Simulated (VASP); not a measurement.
# CuO2 (fluorite type): single point with r2SCAN

Crystal: CuO2 (fluorite type).

```
CELL_PARAMETERS angstrom
0.00000 2.37584 2.37584
2.37584 0.00000 2.37584
2.37584 2.37584 0.00000
ATOMIC_POSITIONS crystal
Cu 0.00000 0.00000 0.00000
O 0.25000 0.25000 0.25000
O 0.75000 0.75000 0.75000
```

```yaml
Program: VASP 6.6.1
Task: single point
Functional: r2SCAN
Potentials_or_basis: VASP PAW PBE potentials, release 64 (Cu, O)
Cutoff: 520 eV
k_mesh: 12 × 12 × 12
Occupations: fermi-dirac, width 0.1 eV
Spin: no spin polarisation
```

```json
{
 "Pressure": "3.5 GPa",
 "Band gap on the k mesh": "zero (an odd number of electrons rules out a gap without spin polarisation)"
}
```

Levels at points of the mesh, in eV from the Fermi level:
| k point | band 7 | band 8 | band 9 | band 10 | band 11 | band 12 | band 13 | band 14 | band 15 | band 16 |
| --- | --- | --- | --- | --- | --- | --- | --- | --- | --- | --- |
| (0.00, 0.00, 0.00) | -3.22 | -1.14 | -1.14 | -1.14 | -0.07 | -0.07 | -0.07 | 6.83 | 12.85 | 12.85 |
| (0.50, 0.00, 0.00) | -3.13 | -3.13 | -3.12 | -3.12 | -2.29 | 0.04 | 0.04 | 11.12 | 11.67 | 17.07 |
| (0.50, 0.50, 0.00) | -3.88 | -3.05 | -2.75 | -2.43 | 0.04 | 0.72 | 0.72 | 9.45 | 13.43 | 13.79 |

It took 89 s on 1 thread of Intel(R) Xeon(R) 6975P-C (Granite Rapids), with other jobs on the host, peak memory 0.18 GiB.

Caveat: the cell stands under pressure; the PAW data sets were made with another functional, which shifts forces and pressure a little; an odd number of electrons without spin polarisation forces a metal; a magnetic or distorted state may lie lower; semilocal functionals often make such compounds metallic where correlation or magnetic order opens a gap, which also shifts bond lengths. With open d or f shells a metallic result of r2SCAN can be an artefact of self-interaction; +U or a hybrid may open a gap.
